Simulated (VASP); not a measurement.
Wanted: the native input for a VASP 6.6.1 run.

| Quantity | Value |
| --- | --- |
| Task | relaxation of cell and atoms |
| Functional | LDA |
| Potentials or basis | VASP PAW LDA potentials, release 64 (C, Tc_pv) |
| Cutoff | 600 eV |
| k mesh | 7 × 7 × 7 |
| Occupations | methfessel-paxton, width 0.05 eV |
| Spin | no spin polarisation |
| Dipole correction | no |
| Further INCAR settings | ALGO = Normal; EDIFF = 1e-07; IBRION = 2; EDIFFG = -0.02; NSW = 80; ISIF = 3 |

The structure of Tc3C lies in POSCAR:

```
Tc3C
1.0
    0.0000000000      2.8879178764      2.8879178764
    2.8879178764      0.0000000000      2.8879178764
    2.8879178764      2.8879178764      0.0000000000
C Tc
1 3
Direct
    0.0000000000      0.0000000000      0.0000000000
    0.5000000000      0.5000000000      0.5000000000
    0.2500000000      0.2500000000      0.2500000000
    0.7500000000      0.7500000000      0.7500000000
```

These files were run (other wordings do the same):

INCAR

```
SYSTEM = Tc3C
  PREC = Accurate
  ENCUT = 600
  EDIFF = 1E-7
  ISMEAR = 1
  SIGMA = 0.05
  LREAL = .FALSE.
  LASPH = .TRUE.
  NELM = 100
  ALGO = Normal
  ISIF = 3
  LWAVE = .FALSE.
  LCHARG = .FALSE.
  GGA = CA
  IBRION = 2
  NSW = 80
  EDIFFG = -0.02
```

KPOINTS

```
Automatic mesh
0
G
  7 7 7
  0 0 0
```

Potentials or basis: VASP PAW LDA potentials, release 64 (C, Tc_pv).

Command:

```console
$ cat potpaw_LDA.64/C/POTCAR potpaw_LDA.64/Tc_pv/POTCAR > POTCAR
$ mpirun -np 1 vasp_std > vasp.out
```

Results of the run:

| Item | Value |
| --- | --- |
| Relaxed volume | 12.07 Å³/atom |
| Relaxed cell | a = 4.088 Å, b = 4.088 Å, c = 4.088 Å, α = 60.00°, β = 60.00°, γ = 60.00° |
| Space group after relaxing (to 0.1 Å) | Fm-3m (No. 225) |
| Energy gained by relaxing | 0.1 meV/atom |
| Ionic steps | 3 |
| Pressure after relaxing | 0.0 GPa |
| Band gap on the k mesh | zero (an odd number of electrons rules out a gap without spin polarisation) |

It took 3.1 min on 1 thread of Oxide Virtual Turin-like Processor (shared host), peak memory 0.14 GiB.
